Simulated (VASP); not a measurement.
InAs, a slab with vacuum:

```
CELL_PARAMETERS angstrom
4.33535 0.00000 0.00000
-2.16768 3.75453 0.00000
0.00000 0.00000 18.83907
ATOMIC_POSITIONS crystal
In 0.33333 0.66667 0.27440
In 0.44444 0.22222 0.54032
As 0.66667 0.33333 0.23887
As 0.77778 0.88889 0.50478
```

Base run:

| Property | Result |
| --- | --- |
| Program | VASP 6.6.1 |
| Functional | PBE |
| Dispersion | D3(BJ) |
| Potentials or basis | VASP PAW PBE potentials, release 64 (In_d, As) |
| Cutoff | 400 eV |
| k mesh | 6 × 6 × 1 |
| Occupations | gaussian, width 0.05 eV |
| Spin | no spin polarisation |

Its results: band gap on the k mesh 0.10 eV, direct; largest force 0.124 eV/Å.

Task: The run is repeated on the same cell with these changes: occupations from gaussian, width 0.05 eV to fermi-dirac, width 0.05 eV. What comes out?

Result: Band gap on the k mesh 0.18 eV, direct; largest force 0.132 eV/Å.

Caveats: spin-orbit coupling is left out, which moves the levels of the heavy elements.

Of two timed runs behind this (PBE+D3(BJ) single point; inputs of 4 atoms), the shorter took 58 s of wall time and the longer 59 s, on one MPI rank of AMD EPYC 9R45 (Zen 5). Launch command: `mpirun -np 1 vasp_std > vasp.out`. The hosts were shared with other jobs, which can slow a run.
